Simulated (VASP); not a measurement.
# CdTe (F-43m) in VASP: notebook

CdTe is run at these levels: PBE; tasks: single point.

Program: VASP 6.6.1. These are calculated values, not measurements. Logs are shortened: lines on timing, memory, paths and dates and some standing lists are left out, and cuts for length are marked.

## Step 1: The cell of the first run

Symmetry: F-43m, No. 216, cubic system. Conventional cell: a = 6.620 Å, b = 6.620 Å, c = 6.620 Å, α = 90.00°, β = 90.00°, γ = 90.00°. Within 3.8 Å of Cd (site symmetry -43m) lie 4 Te at 2.87 Å. Te (site symmetry -43m) has 4 Cd at 2.87 Å within 3.8 Å.

## Step 2: Single point, PBE

INCAR

```
SYSTEM = CdTe
ALGO = Normal
EDIFF = 1E-6
ENCUT = 500
GGA = PE
GGA_COMPAT = .FALSE.
ISIF = 2
ISMEAR = 0
LASPH = .TRUE.
LCHARG = .FALSE.
LREAL = .FALSE.
LWAVE = .FALSE.
NBANDS = 16
NELM = 120
PREC = Accurate
SIGMA = 0.01
```

KPOINTS

```
k-points
0
G
  8 8 8
  0 0 0
```

POSCAR

```
CdTe
1.0
    0.0000000000      3.3098067673      3.3098067673
    3.3098067673      0.0000000000      3.3098067673
    3.3098067673      3.3098067673      0.0000000000
Cd Te
1 1
Direct
    0.0000000000      0.0000000000      0.0000000000
    0.2500000000      0.2500000000      0.2500000000
```

Potentials or basis: VASP PAW PBE potentials, release 64 (Cd, Te).

On the command line:

```sh
cat potpaw_PBE.64/Cd/POTCAR potpaw_PBE.64/Te/POTCAR > POTCAR
mpirun -np 1 vasp_std > vasp.out
```

OUTCAR:

```text
SYSTEM = CdTe
   EDIFF = 1E-6
   ENCUT = 500
   GGA = PE
   ISIF = 2
   ISMEAR = 0
   LASPH = .TRUE.
   LREAL = .FALSE.
   NELM = 120
   PREC = Accurate

 ion  position               nearest neighbor table
   1  0.000  0.000  0.000-   2 2.87   2 2.87   2 2.87   2 2.87
   2  0.250  0.250  0.250-   1 2.87   1 2.87   1 2.87   1 2.87

  LATTYP: Found a face centered cubic cell.
 ALAT       =     6.6196135346

  Lattice vectors:

 A1 = (   0.0000000000,   3.3098067673,   3.3098067673)
 A2 = (   3.3098067673,   0.0000000000,   3.3098067673)
 A3 = (   3.3098067673,   3.3098067673,   0.0000000000)

Analysis of symmetry for initial positions (statically):
=====================================================================
 Subroutine PRICEL returns:
 Original cell was already a primitive cell.

 Routine SETGRP: Setting up the symmetry group for a
 face centered cubic supercell.

 Subroutine GETGRP returns: Found 24 space group operations
 (whereof 24 operations were pure point group operations)
 out of a pool of 48 trial point group operations.

The static configuration has the point symmetry T_d .

Analysis of symmetry for dynamics (positions and initial velocities):
=====================================================================
 Subroutine PRICEL returns:
 Original cell was already a primitive cell.

 Routine SETGRP: Setting up the symmetry group for a
 face centered cubic supercell.

 Subroutine GETGRP returns: Found 24 space group operations
 (whereof 24 operations were pure point group operations)
 out of a pool of 48 trial point group operations.

The dynamic configuration has the point symmetry T_d .

 Subroutine INISYM returns: Found 24 space group operations
 (whereof 24 operations are pure point group operations),
 and found     1 'primitive' translations

----------------------------------------------------------------------------------------

                                     Primitive cell

  volume of cell :      72.5167

  direct lattice vectors                    reciprocal lattice vectors
     0.000000000  3.309806767  3.309806767    -0.151066221  0.151066221  0.151066221
     3.309806767  0.000000000  3.309806767     0.151066221 -0.151066221  0.151066221
     3.309806767  3.309806767  0.000000000     0.151066221  0.151066221 -0.151066221

  length of vectors
     4.680773619  4.680773619  4.680773619     0.261654370  0.261654370  0.261654370

[... 73 lines left out ...]
   ICHARG =      2    charge: 1-file 2-atom 10-const
   ISPIN  =      1    spin polarized calculation?
   LNONCOLLINEAR =      F non collinear calculations
   LSORBIT =      F    spin-orbit coupling
   LASPH  =      T    aspherical Exc in radial PAW
   ENCUT  =  500.0 eV  36.75 Ry    6.06 a.u.   8.53  8.53  8.53*2*pi/ulx,y,z
   NELM   =    120;   NELMIN=  2; NELMDL= -5     # of ELM steps
   EDIFF  = 0.1E-05   stopping-criterion for ELM
   LREAL  =      F    real-space projection
   EDIFFG = 0.1E-04   stopping-criterion for IOM
   NSW    =      0    number of steps for IOM
   IBRION =     -1    ionic relax: 0-MD 1-quasi-New 2-CG
   NFREE  =      0    steps in history (QN), initial steepest desc. (CG)
   ISIF   =      2    stress and relaxation
   ISYM   =      2    0-nonsym 1-usesym 2-fastsym
   POTIM  = 0.5000    time-step for ionic-motion
   TEBEG  =    0.0;   TEEND  =   0.0 temperature during run
   PSTRESS=    0.0 pullay stress
   NELECT =      18.0000    total number of electrons
   NUPDOWN=      -1.0000    fix difference up-down
   EMIN   =  10.00;   EMAX   =-10.00  energy-range for DOS
   EFERMI =   0.00;   METHOD = LEGACY
   ISMEAR =     0;   SIGMA  =   0.01  broadening in eV -4-tet -1-fermi 0-gaus
   EFERMI_NEDOS =   21; number of points for ismear=-14 and -15
   IALGO  =     38    algorithm
   IMIX   =      4    mixing-type and parameters
     AMIX     =   0.40;   BMIX     =  1.00
     AMIX_MAG =   1.60;   BMIX_MAG =  1.00
  volume/ion in A,a.u.               =      36.26       244.68
  Fermi-wavevector in a.u.,A,eV,Ry     =   1.028852  1.944249 14.402271  1.058537
  Thomas-Fermi vector in A             =   2.162870
   LORBIT       =      0    0 simple, 1 ext, 2 COOP (PROOUT), +10 PAW based schemes
   GGA     = PE    functional components
   LHFCALC =     F    Hartree Fock is set to
   AEXX    =    0.0000 exact exchange contribution
   IVDW    =     0    specifies the selected vdW correction
   LEPSILON=     F    determine dielectric tensor
   LRPA    =     F    only Hartree local field effects (RPA)
 non-spin polarized calculation
 Gauss-broadening in eV      SIGMA  =   0.01
  energy-cutoff  :      500.00
  volume of cell :       72.52
 maximum number of plane-waves:      1862
 NGX is ok and might be reduce to    36

 number of electron      18.0000006 magnetization

 Free energy of the ion-electron system (eV)
  ---------------------------------------------------
  ext. energy  EPLUGINS =         0.00000000
  ---------------------------------------------------
  free energy    TOTEN  =        -4.81206269 eV

  energy without entropy =       -4.81206269  energy(sigma->0) =       -4.81206269

 E-fermi :   1.8954     XC(G=0):  -8.3064

 val. band max:        1.7916868050   @ k =   0.0000   0.0000   0.0000
 cond. band min:       2.3726605983   @ k =   0.0000   0.0000   0.0000
 fundamental gap:      0.5809737933
 Fermi energy:         1.8953840064

 k-point     1 :       0.0000    0.0000    0.0000
  band No.  band energies     occupation
      1      -9.0390      2.00000
      2      -6.2958      2.00000
      3      -6.2958      2.00000
      4      -6.2958      2.00000
      5      -6.0794      2.00000
      6      -6.0794      2.00000
[... 433 lines left out ...]
      3      -6.2122      2.00000
      4      -6.0913      2.00000
      5      -6.0744      2.00000
      6      -5.6956      2.00000
[... 8 lines left out ...]
     15      11.7999      0.00000
     16      12.2317      0.00000

 [... further k-points ...]
[... 5 lines left out ...]
  --------------------------------------------------------------------------------------
  -------------------------------------------------------------------------------------
  Total        0.0411346      0.0411346      0.0411346      0.0000000      0.0000000     -0.0000000
  in kB        0.9088249      0.9088249      0.9088249      0.0000000      0.0000000     -0.0000000
  external PRESSURE =       0.9088249 kB  Pullay stress =       0.0000000 kB

 VOLUME and BASIS-vectors are now :
 -----------------------------------------------------------------------------
  energy-cutoff  :      500.00
  volume of cell :       72.52
      direct lattice vectors                 reciprocal lattice vectors
     0.000000000  3.309806767  3.309806767    -0.151066221  0.151066221  0.151066221
     3.309806767  0.000000000  3.309806767     0.151066221 -0.151066221  0.151066221
     3.309806767  3.309806767  0.000000000     0.151066221  0.151066221 -0.151066221

 POSITION                                       TOTAL-FORCE (eV/Angst)
 -----------------------------------------------------------------------------------
      0.00000      0.00000      0.00000        -0.000000     -0.000000     -0.000000
      1.65490      1.65490      1.65490         0.000000      0.000000      0.000000
 -----------------------------------------------------------------------------------
    total drift:                                0.000000      0.000000     -0.000000

  FREE ENERGIE OF THE ION-ELECTRON SYSTEM (eV)
  ---------------------------------------------------
  free  energy   TOTEN  =        -4.8120626873 eV

  energy  without entropy=       -4.8120626873  energy(sigma->0) =       -4.81206269
```

OSZICAR:

```text
N       E                     dE             d eps       ncg     rms          rms(c)
DAV:   1     0.953977254961E+02    0.95398E+02   -0.80410E+03   944   0.936E+02
DAV:   2    -0.165294695052E+01   -0.97051E+02   -0.92825E+02  1120   0.229E+02
DAV:   3    -0.501396046631E+01   -0.33610E+01   -0.33571E+01  1120   0.443E+01
DAV:   4    -0.504669559659E+01   -0.32735E-01   -0.32734E-01  1384   0.376E+00
DAV:   5    -0.504677037181E+01   -0.74775E-04   -0.74775E-04  1208   0.174E-01    0.493E+00
DAV:   6    -0.482557273830E+01    0.22120E+00   -0.37836E-01  1104   0.697E+00    0.413E+00
DAV:   7    -0.481065571176E+01    0.14917E-01   -0.10175E-01  1104   0.202E+00    0.163E+00
DAV:   8    -0.481161513044E+01   -0.95942E-03   -0.97187E-03  1008   0.110E+00    0.440E-01
DAV:   9    -0.481196665788E+01   -0.35153E-03   -0.97702E-04  1064   0.310E-01    0.936E-02
DAV:  10    -0.481202092322E+01   -0.54265E-04   -0.10694E-04  1176   0.100E-01    0.543E-02
DAV:  11    -0.481206356657E+01   -0.42643E-04   -0.81415E-05  1048   0.528E-02    0.365E-02
DAV:  12    -0.481206268728E+01    0.87929E-06   -0.31056E-06  1120   0.127E-02
   1 F= -.48120627E+01 E0= -.48120627E+01  d E =-.659230E-51
```

It took 46 s on 1 thread of Intel Xeon 8481C, shared host; peak memory 0.21 GiB.

What came out:

```
Free energy            : -4.8121 eV
Pressure               : 0.1 GPa
Band gap on the k mesh : 0.58 eV
```

Levels at points of the mesh, in eV from the valence-band top:
```
           k point  band 7  band 8  band 9  band 10  band 11  band 12
(0.00, 0.00, 0.00)    0.00    0.00    0.00     0.58     4.64     4.64
(0.50, 0.00, 0.00)   -4.08   -0.69   -0.69     1.75     5.21     5.21
(0.50, 0.50, 0.00)   -4.01   -1.66   -1.66     2.67     2.74     8.51
```

Caveat: semilocal functionals underestimate gaps, and a narrow one can read as zero; spin-orbit coupling is left out, which moves the levels of the heavy elements.

## Step 3: Single point, PBE

INCAR

```
  ALGO = Normal
  EDIFF = 1E-6
  ENCUT = 500
  GGA = PE
  GGA_COMPAT = False
  ISIF = 2
  ISMEAR = 0
  LASPH = True
  LCHARG = False
  LREAL = False
  LWAVE = False
  NBANDS = 16
  NELM = 120
  PREC = Accurate
  SIGMA = 0.02
```

KPOINTS

```
k-points
0
Gamma
  8 8 8
```

POSCAR is that of step 2.

Potentials or basis: VASP PAW PBE potentials, release 64 (Cd, Te).

On the command line:

```sh
cat potpaw_PBE.64/Cd/POTCAR potpaw_PBE.64/Te/POTCAR > POTCAR
mpirun -np 1 vasp_std > vasp.out
```

It took 61 s on 1 thread of Intel Xeon 8481C, shared host; peak memory 0.21 GiB.

Results (log left out):

```
Free energy            : -4.8121 eV
Pressure               : 0.1 GPa
Band gap on the k mesh : 0.58 eV
```

Levels at points of the mesh, in eV from the valence-band top:
| k point | band 5 | band 6 | band 7 | band 8 | band 9 | band 10 | band 11 | band 12 | band 13 | band 14 |
| --- | --- | --- | --- | --- | --- | --- | --- | --- | --- | --- |
| (0.00, 0.00, 0.00) | -7.87 | -7.87 | 0.00 | 0.00 | 0.00 | 0.58 | 4.64 | 4.64 | 4.64 | 7.37 |
| (0.50, 0.00, 0.00) | -7.86 | -7.57 | -4.08 | -0.69 | -0.69 | 1.75 | 5.21 | 5.21 | 7.01 | 8.44 |
| (0.50, 0.50, 0.00) | -7.85 | -7.45 | -4.01 | -1.66 | -1.66 | 2.67 | 2.74 | 8.51 | 8.81 | 8.81 |

Caveat: semilocal functionals underestimate gaps, and a narrow one can read as zero; spin-orbit coupling is left out, which moves the levels of the heavy elements.

## Step 4: Single point, PBE

INCAR

```
SYSTEM = CdTe
ALGO = Normal
EDIFF = 1E-6
ENCUT = 500
GGA = PE
GGA_COMPAT = .FALSE.
ISIF = 2
ISMEAR = 0
LASPH = .TRUE.
LCHARG = .FALSE.
LREAL = .FALSE.
LWAVE = .FALSE.
NBANDS = 16
NELM = 120
PREC = Accurate
SIGMA = 0.02
```

KPOINTS

```
k-points
0
G
  6 6 6
  0 0 0
```

POSCAR is that of step 3.

Potentials or basis: VASP PAW PBE potentials, release 64 (Cd, Te).

On the command line:

```sh
cat potpaw_PBE.64/Cd/POTCAR potpaw_PBE.64/Te/POTCAR > POTCAR
mpirun -np 1 vasp_std > vasp.out
```

OUTCAR:

```text
SYSTEM = CdTe
   EDIFF = 1E-6
   ENCUT = 500
   GGA = PE
   ISIF = 2
   ISMEAR = 0
   LASPH = .TRUE.
   LREAL = .FALSE.
   NELM = 120
   PREC = Accurate

 ion  position               nearest neighbor table
   1  0.000  0.000  0.000-   2 2.87   2 2.87   2 2.87   2 2.87
   2  0.250  0.250  0.250-   1 2.87   1 2.87   1 2.87   1 2.87

  LATTYP: Found a face centered cubic cell.
 ALAT       =     6.6196135346

  Lattice vectors:

 A1 = (   0.0000000000,   3.3098067673,   3.3098067673)
 A2 = (   3.3098067673,   0.0000000000,   3.3098067673)
 A3 = (   3.3098067673,   3.3098067673,   0.0000000000)

Analysis of symmetry for initial positions (statically):
=====================================================================
 Subroutine PRICEL returns:
 Original cell was already a primitive cell.

 Routine SETGRP: Setting up the symmetry group for a
 face centered cubic supercell.

 Subroutine GETGRP returns: Found 24 space group operations
 (whereof 24 operations were pure point group operations)
 out of a pool of 48 trial point group operations.

The static configuration has the point symmetry T_d .

Analysis of symmetry for dynamics (positions and initial velocities):
[... 152 lines left out ...]

 val. band max:        1.7949340811   @ k =   0.0000   0.0000   0.0000
 cond. band min:       2.3740255006   @ k =   0.0000   0.0000   0.0000
 fundamental gap:      0.5790914194
 Fermi energy:         1.8948226951

 k-point     1 :       0.0000    0.0000    0.0000
  band No.  band energies     occupation
      1      -9.0351      2.00000
      2      -6.2969      2.00000
      3      -6.2969      2.00000
      4      -6.2969      2.00000
      5      -6.0809      2.00000
      6      -6.0809      2.00000
[... 281 lines left out ...]
      3      -6.1857      2.00000
      4      -6.1188      2.00000
      5      -6.0694      2.00000
      6      -5.6096      2.00000
[... 8 lines left out ...]
     15      12.6009      0.00000
     16      12.9445      0.00000

------------------------ aborting loop because EDIFF is reached ----------------------------------------

  FORCE on cell =-STRESS in cart. coord.  units (eV):
  Direction    XX          YY          ZZ          XY          YZ          ZX
  --------------------------------------------------------------------------------------
  -------------------------------------------------------------------------------------
  Total        0.0468186      0.0468186      0.0468186      0.0000000      0.0000000      0.0000000
  in kB        1.0344072      1.0344072      1.0344072      0.0000000      0.0000000      0.0000000
  external PRESSURE =       1.0344072 kB  Pullay stress =       0.0000000 kB

 VOLUME and BASIS-vectors are now :
 -----------------------------------------------------------------------------
  energy-cutoff  :      500.00
  volume of cell :       72.52
      direct lattice vectors                 reciprocal lattice vectors
     0.000000000  3.309806767  3.309806767    -0.151066221  0.151066221  0.151066221
     3.309806767  0.000000000  3.309806767     0.151066221 -0.151066221  0.151066221
     3.309806767  3.309806767  0.000000000     0.151066221  0.151066221 -0.151066221

 POSITION                                       TOTAL-FORCE (eV/Angst)
 -----------------------------------------------------------------------------------
      0.00000      0.00000      0.00000         0.000000      0.000000      0.000000
      1.65490      1.65490      1.65490        -0.000000     -0.000000     -0.000000
 -----------------------------------------------------------------------------------
    total drift:                                0.000000      0.000000     -0.000000

  FREE ENERGIE OF THE ION-ELECTRON SYSTEM (eV)
  ---------------------------------------------------
  free  energy   TOTEN  =        -4.8070689694 eV

  energy  without entropy=       -4.8070689694  energy(sigma->0) =       -4.80706897
```

OSZICAR:

```text
N       E                     dE             d eps       ncg     rms          rms(c)
DAV:   1     0.947664420336E+02    0.94766E+02   -0.81212E+03   520   0.938E+02
DAV:   2    -0.181942955170E+01   -0.96586E+02   -0.92246E+02   608   0.229E+02
DAV:   3    -0.501417686046E+01   -0.31947E+01   -0.31914E+01   664   0.437E+01
DAV:   4    -0.504350844348E+01   -0.29332E-01   -0.29331E-01   752   0.353E+00
DAV:   5    -0.504358033963E+01   -0.71896E-04   -0.71896E-04   664   0.167E-01    0.492E+00
DAV:   6    -0.482086957145E+01    0.22271E+00   -0.37730E-01   592   0.698E+00    0.413E+00
DAV:   7    -0.480561380121E+01    0.15256E-01   -0.10133E-01   576   0.203E+00    0.163E+00
DAV:   8    -0.480660931624E+01   -0.99552E-03   -0.98906E-03   576   0.110E+00    0.443E-01
DAV:   9    -0.480696794994E+01   -0.35863E-03   -0.96902E-04   568   0.308E-01    0.964E-02
DAV:  10    -0.480702713218E+01   -0.59182E-04   -0.10936E-04   672   0.997E-02    0.550E-02
DAV:  11    -0.480706977720E+01   -0.42645E-04   -0.81347E-05   576   0.527E-02    0.368E-02
DAV:  12    -0.480706896935E+01    0.80784E-06   -0.30073E-06   616   0.125E-02
   1 F= -.48070690E+01 E0= -.48070690E+01  d E =-.230099E-14
```

It took 12 s on 1 thread of Intel Xeon 8481C, shared host; peak memory 0.21 GiB.

Results:

```yaml
Free_energy: -4.8071 eV
Pressure: 0.1 GPa
Band_gap_on_the_k_mesh: 0.58 eV
```

Caveat: semilocal functionals underestimate gaps, and a narrow one can read as zero; spin-orbit coupling is left out, which moves the levels of the heavy elements.

## Step 5: Single point, PBE

This run uses another cell than the first one, of 34.03 Å³/atom.

INCAR

```
SYSTEM = CdTe
ALGO     = Normal         ! electronic algorithm
EDIFF    = 1E-6           ! SCF threshold, eV
ENCUT    = 500            ! plane-wave cutoff, eV
GGA      = PE             ! functional
GGA_COMPAT= .False.      
ISIF     = 2              ! what is computed and relaxed
ISMEAR   = 0              ! smearing method
LASPH    = .True.         ! aspherical terms in the spheres
LCHARG   = .True.         ! write CHGCAR
LELF     = .True.         ! ELF
LREAL    = .False.        ! projectors in reciprocal space
LVHAR    = .True.       
LWAVE    = .False.        ! write WAVECAR
NBANDS   = 16             ! bands
NELM     = 120            ! most SCF steps
PREC     = Accurate       ! precision mode
SIGMA    = 0.1            ! smearing width, eV
```

KPOINTS

```
k-points
0
Gamma
  6 6 6
  0 0 0
```

POSCAR

```
CdTe
1.0
    0.0000000000      3.2405000000      3.2405000000
    3.2405000000      0.0000000000      3.2405000000
    3.2405000000      3.2405000000      0.0000000000
Cd Te
1 1
Direct
    0.0000000000      0.0000000000      0.0000000000
    0.2500000000      0.2500000000      0.2500000000
```

On the command line:

```sh
cat potpaw_PBE.64/Cd/POTCAR potpaw_PBE.64/Te/POTCAR > POTCAR
mpirun -np 1 vasp_std > vasp.out
```

Run time: 15 s. Hardware: 1 thread of Intel Xeon 8481C, shared host; peak memory 0.21 GiB.

It converged, with:

| Property | Result |
| --- | --- |
| Free energy | -4.7700 eV |
| Pressure | 2.7 GPa |
| Band gap on the k mesh | 0.77 eV |

Levels at points of the mesh, in eV from the valence-band top:
```tsv
k point	band 7	band 8	band 9	band 10	band 11	band 12
(0.00, 0.00, 0.00)	0.00	0.00	0.00	0.77	4.60	4.60
(0.50, 0.00, 0.00)	-4.43	-0.78	-0.78	1.82	5.19	5.19
(0.50, 0.50, 0.00)	-4.31	-1.86	-1.86	2.61	2.67	8.84
```

Caveat: semilocal functionals underestimate gaps, and a narrow one can read as zero; spin-orbit coupling is left out, which moves the levels of the heavy elements.

## Step 6: Overview

```csv
cell,k mesh,smearing,gap on the mesh (eV),pressure (GPa)
"a = 4.681 Å, angles 60.0°, 2 atoms",8 × 8 × 8,gaussian 0.01 eV,0.58,0.1
"a = 4.681 Å, angles 60.0°, 2 atoms",8 × 8 × 8,gaussian 0.02 eV,0.58,0.1
"a = 4.681 Å, angles 60.0°, 2 atoms",6 × 6 × 6,gaussian 0.02 eV,0.58,0.1
"a = 4.583 Å, angles 60.0°, 2 atoms",6 × 6 × 6,gaussian 0.1 eV,0.77,2.7
```

Alike in all rows: task single point; level PBE; potentials or basis VASP PAW PBE potentials, release 64 (Cd, Te); no spin polarisation; cutoff (eV) 500.

Caveats: semilocal functionals underestimate gaps, and a narrow one can read as zero; spin-orbit coupling is left out, which moves the levels of the heavy elements.

Total energies depend on the potentials used, so only differences within one code and one set of settings carry meaning.
